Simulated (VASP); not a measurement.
Set up this calculation in VASP 6.6.1, as the native input.

| Property | Result |
| --- | --- |
| Task | single point |
| Functional | PBE |
| Potentials or basis | VASP PAW PBE potentials, release 64 (Mg, O) |
| Cutoff | 600 eV |
| k mesh | 14 × 14 × 14 |
| Occupations | gaussian, width 0.02 eV |
| Spin | no spin polarisation |
| Dipole correction | no |
| Further INCAR settings | ALGO = Normal; EDIFF = 1e-06; NBANDS = 11 |

The structure of MgO lies in POSCAR:

```
MgO
1.0
    0.0000000000      2.1685569029      2.1685569029
    2.1685569029      0.0000000000      2.1685569029
    2.1685569029      2.1685569029      0.0000000000
Mg O
1 1
Direct
    0.0000000000      0.0000000000      0.0000000000
    0.5000000000      0.5000000000      0.5000000000
```

One way to write it, as run:

INCAR

```
SYSTEM = MgO
PREC = Accurate
ENCUT = 600
EDIFF = 1E-6
ISMEAR = 0
SIGMA = 0.02
LREAL = .False.
LASPH = .True.
NELM = 120
ALGO = Normal
ISIF = 2
LWAVE = .False.
LCHARG = .True.
GGA = PE
LELF = .True.
LVHAR = .True.
NBANDS = 11
GGA_COMPAT = .False.
```

KPOINTS

```
regular mesh
0
Gamma
  14 14 14
  0 0 0
```

Potentials or basis: VASP PAW PBE potentials, release 64 (Mg, O).

Launch:

```console
$ cat potpaw_PBE.64/Mg/POTCAR potpaw_PBE.64/O/POTCAR > POTCAR
$ mpirun -np 1 vasp_std > vasp.out
```

It gave:

* Pressure: -8.7 GPa
* Band gap on the k mesh: 3.92 eV

Caveat: the cell stands under tension.

Run time: 53 s on 1 thread of Intel Xeon 8481C, with other jobs on the host, peak memory 0.17 GiB.
